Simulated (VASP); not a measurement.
## Cr: single point with PBE

Cr:

```
CELL_PARAMETERS angstrom
1.14705 -2.46703 0.00000
1.14705 2.46703 0.00000
0.00000 0.00000 4.06431
ATOMIC_POSITIONS crystal
Cr 0.12947 0.87053 0.75000
Cr 0.87053 0.12947 0.25000
```

```
Program                : VASP 6.6.1
Task                   : single point
Functional             : PBE
Potentials or basis    : VASP PAW PBE potentials, release 64 (Cr_pv)
Cutoff                 : 520 eV
k mesh                 : 24 × 24 × 14
Occupations            : gaussian, width 0.15 eV
Spin                   : no spin polarisation
Dipole correction      : no
Further INCAR settings : ALGO = Fast; EDIFF = 1e-06; NBANDS = 19
```

```yaml
Pressure: 7.2 GPa
Largest_force: 0.157 eV/Å
Band_gap_on_the_k_mesh: zero (band 12 reaches 11.36 eV, above the bottom of band 13 at 10.56 eV)
```

Forces on the atoms (eV/Å):
```
Cr   0.000 -0.157  0.000
Cr   0.000  0.157  0.000
```

Stress tensor (GPa, compression positive):
```
 7.07  0.00  0.00
 0.00  4.03  0.00
 0.00  0.00 10.49
```

Levels at points of the mesh, in eV from the Fermi level:
```csv
k point,band 8,band 9,band 10,band 11,band 12,band 13,band 14,band 15,band 16,band 17
"(0.00, 0.00, 0.00)",-4.33,-2.17,-1.95,-0.87,0.17,1.01,1.01,1.05,1.70,1.85
"(0.50, 0.00, 0.00)",-3.80,-3.76,-1.34,-0.29,0.04,0.25,1.86,2.05,2.26,4.38
"(0.50, 0.50, 0.00)",-3.48,-2.61,-2.42,-1.96,-1.42,0.54,2.06,2.57,2.73,3.85
"(0.00, 0.00, 0.50)",-5.53,-1.96,-1.96,-1.17,-1.17,0.56,0.56,0.77,0.77,2.32
"(0.50, 0.00, 0.50)",-4.15,-2.37,-2.37,0.09,0.09,1.33,1.33,2.38,2.38,4.82
"(0.50, 0.50, 0.50)",-4.34,-2.73,-2.73,0.31,0.31,1.53,1.53,2.31,2.31,2.43
```

Wall time 4.2 min on 1 thread of Intel(R) Xeon(R) 6975P-C (Granite Rapids), with other jobs on the host, peak memory 0.51 GiB.

Caveat: the run has no spin polarisation. Spin polarisation is off, so any magnetic state and its effect on volume and gap are missing.
